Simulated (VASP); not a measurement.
# Ti (Im-3m) in VASP: a series of runs

The runs below take Ti through relaxation of cell and atoms, single point, with LDA.

Everything below comes from runs of VASP 6.6.1. Logs are shortened: lines on timing, memory, paths and dates and some standing lists are left out, and cuts for length are marked.

### 1 The cell of the first run

The structure is cubic, space group Im-3m (No. 229). The conventional cell has a = 3.164 Å, b = 3.164 Å, c = 3.164 Å, α = 90.00°, β = 90.00°, γ = 90.00°. Within 3.6 Å of Ti (site symmetry m-3m) lie 14 Ti at 2.74 to 3.16 Å.

This isn't the form of Ti at room conditions, which is hcp.

### 2 Relaxation of cell and atoms, LDA

Input file INCAR:

```
PREC = Accurate
ENCUT = 500
EDIFF = 1E-7
ISMEAR = -1
SIGMA = 0.15
LREAL = F
LASPH = T
NELM = 120
ALGO = Normal
ISIF = 3
LWAVE = F
LCHARG = F
IBRION = 2
NSW = 80
EDIFFG = -0.001
GGA_COMPAT = F
NELMIN = 4
```

Input file KPOINTS:

```
Automatic mesh
0
Gamma
  16 16 16
```

Input file POSCAR:

```
Ti
1.0
   -1.5819414170      1.5819414170      1.5819414170
    1.5819414170     -1.5819414170      1.5819414170
    1.5819414170      1.5819414170     -1.5819414170
Ti
1
Direct
    0.0000000000      0.0000000000      0.0000000000
```

Potentials or basis: VASP PAW LDA potentials, release 64 (Ti_sv).

Command:

```sh
cat potpaw_LDA.64/Ti_sv/POTCAR > POTCAR
mpirun -np 1 vasp_std > vasp.out
```

OUTCAR:

```text
PREC = Accurate
   ENCUT = 500
   EDIFF = 1E-7
   ISMEAR = -1
   LREAL = F
   LASPH = T
   NELM = 120
   ISIF = 3
   IBRION = 2
   NSW = 80
   EDIFFG = -0.001
   NELMIN = 4

 ion  position               nearest neighbor table
   1  0.000  0.000  0.000-

  LATTYP: Found a body centered cubic cell.
 ALAT       =     3.1638828340

  Lattice vectors:

 A1 = (  -1.5819414170,   1.5819414170,   1.5819414170)
 A2 = (   1.5819414170,  -1.5819414170,   1.5819414170)
 A3 = (   1.5819414170,   1.5819414170,  -1.5819414170)

Analysis of symmetry for initial positions (statically):
=====================================================================
 Subroutine PRICEL returns:
 Original cell was already a primitive cell.

 Routine SETGRP: Setting up the symmetry group for a
 body centered cubic supercell.

 Subroutine GETGRP returns: Found 48 space group operations
 (whereof 48 operations were pure point group operations)
 out of a pool of 48 trial point group operations.

The static configuration has the point symmetry O_h .

Analysis of symmetry for dynamics (positions and initial velocities):
=====================================================================
 Subroutine PRICEL returns:
 Original cell was already a primitive cell.

 Routine SETGRP: Setting up the symmetry group for a
 body centered cubic supercell.

 Subroutine GETGRP returns: Found 48 space group operations
 (whereof 48 operations were pure point group operations)
 out of a pool of 48 trial point group operations.

The dynamic configuration has the point symmetry O_h .

 Subroutine INISYM returns: Found 48 space group operations
 (whereof 48 operations are pure point group operations),
 and found     1 'primitive' translations

----------------------------------------------------------------------------------------

                                     Primitive cell

  volume of cell :      15.8355

  direct lattice vectors                    reciprocal lattice vectors
    -1.581941417  1.581941417  1.581941417     0.000000000  0.316067330  0.316067330
     1.581941417 -1.581941417  1.581941417     0.316067330  0.000000000  0.316067330
     1.581941417  1.581941417 -1.581941417     0.316067330  0.316067330  0.000000000

  length of vectors
     2.740002909  2.740002909  2.740002909     0.446986705  0.446986705  0.446986705

  position of ions in fractional coordinates (direct lattice)
     0.000000000  0.000000000  0.000000000

  ion indices of the primitive-cell ions
   primitive index   ion index
                 1           1

----------------------------------------------------------------------------------------

 KPOINTS: Automatic mesh

Automatic generation of k-mesh.
 Grid dimensions read from file:
 generate k-points for:   16   16   16

 Generating k-lattice:

  Cartesian coordinates                     Fractional coordinates (reciprocal lattice)
     0.000000000  0.019754208  0.019754208     0.062500000  0.000000000  0.000000000
     0.019754208  0.000000000  0.019754208     0.000000000  0.062500000  0.000000000
     0.019754208  0.019754208  0.000000000     0.000000000  0.000000000  0.062500000

  Length of vectors
     0.027936669  0.027936669  0.027936669

  Shift w.r.t. Gamma in fractional coordinates (k-lattice)
     0.000000000  0.000000000  0.000000000

 Subroutine IBZKPT returns following result:
 ===========================================

 Found    145 irreducible k-points:

 Following reciprocal coordinates:
            Coordinates               Weight
  0.000000  0.000000  0.000000      1.000000
  0.062500  0.000000  0.000000     12.000000
  0.125000  0.000000  0.000000     12.000000
  0.187500  0.000000  0.000000     12.000000
  0.250000  0.000000  0.000000     12.000000
  0.312500  0.000000  0.000000     12.000000
[... 16 lines left out ...]
  0.187500  0.187500  0.000000     24.000000
  0.250000  0.187500  0.000000     48.000000
 [... further k-points ...]
   k-points           NKPTS =    145   k-points in BZ     NKDIM =    145   number of bands    NBANDS=     10
   number of dos      NEDOS =    301   number of ions     NIONS =      1
   total plane-waves  NPLWV =   8000
   dimension x,y,z NGX =    20 NGY =   20 NGZ =   20
   dimension x,y,z NGXF=    40 NGYF=   40 NGZF=   40
   ions per type =               1
   NGX,Y,Z   is equivalent  to a cutoff of  12.13, 12.13, 12.13 a.u.
   NGXF,Y,Z  is equivalent  to a cutoff of  24.27, 24.27, 24.27 a.u.
 SYSTEM =  unknown system
   PREC   = accura    normal or accurate (medium, high low for compatibility)
   ISTART =      0    job   : 0-new  1-cont  2-samecut
   ICHARG =      2    charge: 1-file 2-atom 10-const
   ISPIN  =      1    spin polarized calculation?
   LNONCOLLINEAR =      F non collinear calculations
   LSORBIT =      F    spin-orbit coupling
   LASPH  =      T    aspherical Exc in radial PAW
   ENCUT  =  500.0 eV  36.75 Ry    6.06 a.u.   5.00  5.00  5.00*2*pi/ulx,y,z
   NELM   =    120;   NELMIN=  4; NELMDL= -5     # of ELM steps
   EDIFF  = 0.1E-06   stopping-criterion for ELM
   LREAL  =      F    real-space projection
   EDIFFG = -.1E-02   stopping-criterion for IOM
   NSW    =     80    number of steps for IOM
   IBRION =      2    ionic relax: 0-MD 1-quasi-New 2-CG
   NFREE  =      1    steps in history (QN), initial steepest desc. (CG)
   ISIF   =      3    stress and relaxation
   ISYM   =      2    0-nonsym 1-usesym 2-fastsym
   POTIM  = 0.5000    time-step for ionic-motion
   TEBEG  =    0.0;   TEEND  =   0.0 temperature during run
   PSTRESS=    0.0 pullay stress
   NELECT =      12.0000    total number of electrons
   NUPDOWN=      -1.0000    fix difference up-down
   EMIN   =  10.00;   EMAX   =-10.00  energy-range for DOS
   EFERMI =   0.00;   METHOD = LEGACY
   ISMEAR =    -1;   SIGMA  =   0.15  broadening in eV -4-tet -1-fermi 0-gaus
   EFERMI_NEDOS =   21; number of points for ismear=-14 and -15
   IALGO  =     38    algorithm
   IMIX   =      4    mixing-type and parameters
     AMIX     =   0.40;   BMIX     =  1.00
     AMIX_MAG =   1.60;   BMIX_MAG =  1.00
  volume/ion in A,a.u.               =      15.84       106.86
  Fermi-wavevector in a.u.,A,eV,Ry     =   1.492536  2.820484 30.309210  2.227664
  Thomas-Fermi vector in A             =   2.605052
   LORBIT       =      0    0 simple, 1 ext, 2 COOP (PROOUT), +10 PAW based schemes
   GGA     = CA    functional components
   LHFCALC =     F    Hartree Fock is set to
   AEXX    =    0.0000 exact exchange contribution
   IVDW    =     0    specifies the selected vdW correction
   LEPSILON=     F    determine dielectric tensor
   LRPA    =     F    only Hartree local field effects (RPA)
 conjugate gradient relaxation of ions
 non-spin polarized calculation
  energy-cutoff  :      500.00
  volume of cell :       15.84
 maximum number of plane-waves:       420
   NGX =  9   NGY =  9   NGZ =  9

--------------------------------------- Ionic step        1  -------------------------------------------

 number of electron      11.9999998 magnetization

 Free energy of the ion-electron system (eV)
  ---------------------------------------------------
  ext. energy  EPLUGINS =         0.00000000
  ---------------------------------------------------
  free energy    TOTEN  =        -8.53666065 eV

  energy without entropy =       -8.38716845  energy(sigma->0) =       -8.46191455

------------------------ aborting loop because EDIFF is reached ----------------------------------------

  FORCE on cell =-STRESS in cart. coord.  units (eV):
  Direction    XX          YY          ZZ          XY          YZ          ZX
  --------------------------------------------------------------------------------------
  -------------------------------------------------------------------------------------
  Total        0.0944170      0.0944170      0.0944170      0.0000000      0.0000000     -0.0000000
  in kB        9.5527720      9.5527720      9.5527720      0.0000000      0.0000000     -0.0000000
  external PRESSURE =       9.5527720 kB  Pullay stress =       0.0000000 kB
[... 55 lines left out ...]
  energy  without entropy=       -8.3846136850  energy(sigma->0) =       -8.46071917

--------------------------------------- Ionic step        3  -------------------------------------------

 number of electron      12.0000000 magnetization

 Free energy of the ion-electron system (eV)
  ---------------------------------------------------
  ext. energy  EPLUGINS =         0.00000000
  ---------------------------------------------------
  free energy    TOTEN  =        -8.53702104 eV

  energy without entropy =       -8.38598084  energy(sigma->0) =       -8.46150094

 E-fermi :   8.7523     XC(G=0): -12.1900

 val. band max:        8.7361207665   @ k =   0.2500   0.2500   0.0000
 cond. band min:       8.7576416492   @ k =  -0.4375   0.4375   0.1250
 fundamental gap:      0.0215208827
 Fermi energy:         8.7522839168

 k-point     1 :       0.0000    0.0000    0.0000
  band No.  band energies     occupation
      1     -46.9220      2.00000
      2     -23.0296      2.00000
      3     -23.0296      2.00000
      4     -23.0296      2.00000
      5       2.7170      2.00000
      6       9.7759      0.00217
      7       9.7759      0.00217
      8       9.7759      0.00217
      9      11.7456      0.00000
     10      11.7456      0.00000
[... 287 lines left out ...]
 k-point    24 :       0.2500    0.1875    0.0000
  band No.  band energies     occupation
      1     -46.7498      2.00000
      2     -23.7401      2.00000
      3     -23.3168      2.00000
      4     -23.1062      2.00000
      5       6.4439      2.00000
      6       8.3204      1.89365
      7       8.7750      0.92449
      8      11.4030      0.00000
      9      12.1902      0.00000
     10      13.4391      0.00000

 [... further k-points ...]

------------------------ aborting loop because EDIFF is reached ----------------------------------------

  FORCE on cell =-STRESS in cart. coord.  units (eV):
  Direction    XX          YY          ZZ          XY          YZ          ZX
  --------------------------------------------------------------------------------------
  -------------------------------------------------------------------------------------
  Total        0.0003887      0.0003887      0.0003887     -0.0000000     -0.0000000      0.0000000
  in kB        0.0390270      0.0390270      0.0390270     -0.0000000     -0.0000000      0.0000000
  external PRESSURE =       0.0390270 kB  Pullay stress =       0.0000000 kB
[... 16 lines left out ...]
  FREE ENERGIE OF THE ION-ELECTRON SYSTEM (eV)
  ---------------------------------------------------
  free  energy   TOTEN  =        -8.5370210438 eV

  energy  without entropy=       -8.3859808393  energy(sigma->0) =       -8.46150094

 reached required accuracy - stopping structural energy minimisation
```

Wall time 57 s (1 thread of Intel Xeon 8481C, shared host); peak memory 0.14 GiB.

Results:

```
Free energy                           : -8.5370 eV
Relaxed volume                        : 15.96 Å³/atom
Relaxed cell                          : a = 2.747 Å, b = 2.747 Å, c = 2.747 Å, α = 109.47°, β = 109.47°, γ = 109.47°
Space group after relaxing (to 0.1 Å) : Im-3m (No. 229)
Energy gained by relaxing             : 0.4 meV/atom
Ionic steps                           : 3
Pressure after relaxing               : 0.0 GPa
Band gap on the k mesh                : zero (bands 6 and 7 overlap by 1.73 eV)
```

Step by step:
| step | energy change (eV) | largest force (eV/Å) | pressure (GPa) | volume (Å³) |
| --- | --- | --- | --- | --- |
| 1 | 0.0000 | 0.0000 | 0.96 | 15.84 |
| 2 | -0.0002 | 0.0000 | -0.66 | 16.05 |
| 3 | -0.0004 | 0.0000 | 0.00 | 15.96 |

Final structure:
```
CELL_PARAMETERS angstrom
-1.58604 1.58604 1.58604
1.58604 -1.58604 1.58604
1.58604 1.58604 -1.58604
ATOMIC_POSITIONS crystal
Ti 0.00000 0.00000 0.00000
```

(Part 1 of 2 ends here.)

The gap in the log of VASP goes by the Fermi energy; the results here count the filled bands.